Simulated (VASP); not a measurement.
Input of a VASP 6.6.1 run:

INCAR

```
ALGO = Normal
EDIFF = 1E-6
ENCUT = 600
GGA = PE
GGA_COMPAT = False
ISIF = 2
ISMEAR = 0
IVDW = 13
LASPH = True
LCHARG = False
LREAL = False
LWAVE = False
NBANDS = 28
NELM = 120
PREC = Accurate
SIGMA = 0.1
```

KPOINTS

```
k-points
0
Gamma
  12 12 4
```

POSCAR

```
BiO4
1.0
    3.3350934315      0.0000000000      0.0000000000
   -1.6675467157      2.8882756356      0.0000000000
    0.0000000000      0.0000000000      8.9836453057
Bi O
1 4
Direct
    0.0000000000      0.0000000000      0.0000000000
    0.3333333333      0.6666666667      0.8754689140
    0.3333333333      0.6666666667      0.4820130859
    0.6666666667      0.3333333333      0.1245310860
    0.6666666667      0.3333333333      0.5179869141
```

Potentials or basis: VASP PAW PBE potentials, release 64 (Bi_d, O).

Command:

```console
$ cat potpaw_PBE.64/Bi_d/POTCAR potpaw_PBE.64/O/POTCAR > POTCAR
$ mpirun -np 1 vasp_std > vasp.out
```

(1) Estimate the pressure.

(2) Predict the dispersion energy per atom.

## Answers

(1) -1.3 GPa.

(2) -0.153 eV.

Caveat: an odd number of electrons without spin polarisation forces a metal; a magnetic or distorted state may lie lower.

Time and hardware: the PBE+D4 single point behind this (5 atoms in its input) took 4.1 min (wall time) on one MPI rank of Intel Xeon 8481C. The host was shared with other jobs.
